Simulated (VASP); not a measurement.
Set up this calculation in VASP 6.6.1, as the native input.

* Task: single point
* Functional: PBEsol
* Potentials or basis: VASP PAW PBE potentials, release 64 (Ir)
* Cutoff: 500 eV
* k mesh: 9 × 9 × 9
* Occupations: gaussian, width 0.1 eV
* Spin: no spin polarisation
* Dipole correction: no
* Further INCAR settings: ALGO = Normal; EDIFF = 1e-06; NBANDS = 10

The structure of Ir lies in POSCAR:

```
Ir
1.0
    1.3535947445      0.7814982901      2.2103609410
   -1.3535947445      0.7814982901      2.2103609410
    0.0000000000     -1.5629965802      2.2103609410
Ir
1
Direct
    0.0000000000      0.0000000000      0.0000000000
```

These files were run (other wordings do the same):

INCAR

```
PREC = Accurate
ENCUT = 500
EDIFF = 1E-6
ISMEAR = 0
SIGMA = 0.1
LREAL = False
LASPH = True
NELM = 120
ALGO = Normal
ISIF = 2
LWAVE = False
LCHARG = False
GGA = PS
NBANDS = 10
GGA_COMPAT = False
```

KPOINTS

```
Automatic mesh
0
Gamma
  9 9 9
```

Potentials or basis: VASP PAW PBE potentials, release 64 (Ir).

The run is started by

```bash
$ cat potpaw_PBE.64/Ir/POTCAR > POTCAR
$ mpirun -np 1 vasp_std > vasp.out
```

Results of the run:

| Quantity | Value |
| --- | --- |
| Pressure | 1.0 GPa |

Caveat: the PAW data sets were made with another functional, which shifts forces and pressure a little.

Wall time 8 s on 1 thread of Intel Xeon 6975P-C (shared host), peak memory 0.14 GiB.
